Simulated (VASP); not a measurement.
Set up this calculation in VASP 6.6.1, as the native input.

| Item | Value |
| --- | --- |
| Task | single point |
| Functional | HF |
| Potentials or basis | VASP PAW PBE potentials, release 64 (Ga_d, As) |
| Cutoff | 520 eV |
| k mesh | 6 × 6 × 6 |
| Occupations | gaussian, width 0.01 eV |
| Spin | no spin polarisation |
| Dipole correction | no |
| Grid for exact exchange (PRECFOCK) | Normal |
| Further INCAR settings | ALGO = Normal; EDIFF = 1e-06; NBANDS = 16 |
| Share of exact exchange | 1 |

Crystal: GaAs.

```
CELL_PARAMETERS angstrom
0.00000 2.83309 2.83309
2.83309 0.00000 2.83309
2.83309 2.83309 0.00000
ATOMIC_POSITIONS crystal
Ga 0.00000 0.00000 0.00000
As 0.25000 0.25000 0.25000
```

One way to write it, as run:

POSCAR

```
GaAs
1.0
    0.0000000000      2.8330850794      2.8330850794
    2.8330850794      0.0000000000      2.8330850794
    2.8330850794      2.8330850794      0.0000000000
Ga As
1 1
Direct
    0.0000000000      0.0000000000      0.0000000000
    0.2500000000      0.2500000000      0.2500000000
```

INCAR.step1

```
SYSTEM = GaAs
PREC = Accurate ; ENCUT = 520
EDIFF = 1E-5 ; ISMEAR = 0
SIGMA = 0.01 ; LREAL = .FALSE.
LASPH = .TRUE. ; NELM = 100
ALGO = Normal ; ISIF = 2
LWAVE = .TRUE. ; GGA = PE
NBANDS = 16
```

INCAR.step2

```
SYSTEM = GaAs
PREC = Accurate ; ENCUT = 520
EDIFF = 1E-6 ; ISMEAR = 0
SIGMA = 0.01 ; LREAL = .FALSE.
LASPH = .TRUE. ; NELM = 100
ALGO = Normal ; ISIF = 2
LWAVE = .FALSE. ; LCHARG = .TRUE.
GGA = PE ; LHFCALC = .TRUE.
AEXX = 1.0 ; ALDAC = 0.0
AGGAC = 0.0 ; PRECFOCK = Normal
LELF = .TRUE. ; LVHAR = .TRUE.
ISTART = 1 ; NBANDS = 16
```

KPOINTS

```
regular mesh
0
G
  6 6 6
  0 0 0
```

Potentials or basis: VASP PAW PBE potentials, release 64 (Ga_d, As).

Command:

```bash
$ cat potpaw_PBE.64/Ga_d/POTCAR potpaw_PBE.64/As/POTCAR > POTCAR
$ cp INCAR.step1 INCAR
$ mpirun -np 1 vasp_std > vasp.out
$ cp INCAR.step2 INCAR
$ mpirun -np 1 vasp_std > vasp.out
```

Results of the run:

- Pressure: 2.8 GPa
- Band gap on the k mesh: 7.28 eV (least direct gap 7.51 eV)

Caveat: the PAW data sets were made with another functional, which shifts forces and pressure a little.

Run time: 40 min on 1 thread of Intel(R) Xeon(R) Platinum 8488C (Sapphire Rapids), with other jobs on the host, peak memory 0.2 GiB.
